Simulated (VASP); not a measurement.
Input of a VASP 6.6.1 run:

INCAR

```
SYSTEM = Co
PREC = Accurate ; ENCUT = 520
EDIFF = 1E-6 ; ISMEAR = -1
SIGMA = 0.08 ; LREAL = .False.
LASPH = .True. ; NELM = 150
ALGO = Normal ; ISIF = 2
LWAVE = .False. ; LCHARG = .False.
ISPIN = 2 ; MAGMOM = 2 2
LORBIT = 11 ; LMAXMIX = 4
GGA = PE ; NBANDS = 20
```

The input KPOINTS:

```
regular mesh
0
Gamma
  15 15 8
  0 0 0
```

File POSCAR:

```
Co
1.0
    2.7010147709      0.0000000000      0.0000000000
   -1.3505073854      2.3391474075      0.0000000000
    0.0000000000      0.0000000000      4.3841668725
Co
2
Direct
    0.3333333333      0.6666666667      0.2500000000
    0.6666666667      0.3333333333      0.7500000000
```

Potentials or basis: VASP PAW PBE potentials, release 64 (Co).

The run is started by

```sh
$ cat potpaw_PBE.64/Co/POTCAR > POTCAR
$ mpirun -np 1 vasp_std > vasp.out
```

(1) Estimate the net moment.

(2) Estimate the site moments.

Results:

(1) 3.52 μB per cell.

(2) Co +1.83 μB.

Caveat: the cell stands under tension.

Timing: the PBE single point behind this (2 atoms in its input) took 2.9 min (wall time) on one MPI rank of virtual AMD Turin. The host was shared with other jobs.
